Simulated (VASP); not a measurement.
TiRe, 2 atoms in the cell. It takes space group Pm-3m (No. 221, cubic). Conventional cell: a = 3.118 Å, b = 3.118 Å, c = 3.118 Å, α = 90.00°, β = 90.00°, γ = 90.00°. Ti (site symmetry m-3m) has 8 Re at 2.70 Å and 6 Ti at 3.12 Å within 3.6 Å. Within 3.6 Å of Re (site symmetry m-3m) lie 8 Ti at 2.70 Å and 6 Re at 3.12 Å. 

```yaml
Program: VASP 6.6.1
Task: single point
Functional: LDA
Potentials_or_basis: VASP PAW LDA potentials, release 64 (Ti_sv, Re)
Cutoff: 600 eV
k_mesh: 10 × 10 × 10
Occupations: methfessel-paxton, width 0.1 eV
Spin: no spin polarisation
Dipole_correction: no
Further_INCAR_settings: ALGO = Normal; EDIFF = 1e-06; NBANDS = 16
```

Potentials or basis: VASP PAW LDA potentials, release 64 (Ti_sv, Re).

Command:

```console
$ cat potpaw_LDA.64/Ti_sv/POTCAR potpaw_LDA.64/Re/POTCAR > POTCAR
$ mpirun -np 1 vasp_std > vasp.out
```

Hardware: 1 thread of Intel(R) Xeon(R) Processor (Emerald Rapids), with other jobs on the host.

Task: Estimate the wall time of this run.

Result: Wall time 26 s on 1 thread of Intel(R) Xeon(R) Processor (Emerald Rapids), with other jobs on the host, peak memory 0.17 GiB. Counts: scf iterations 13, k points 56.
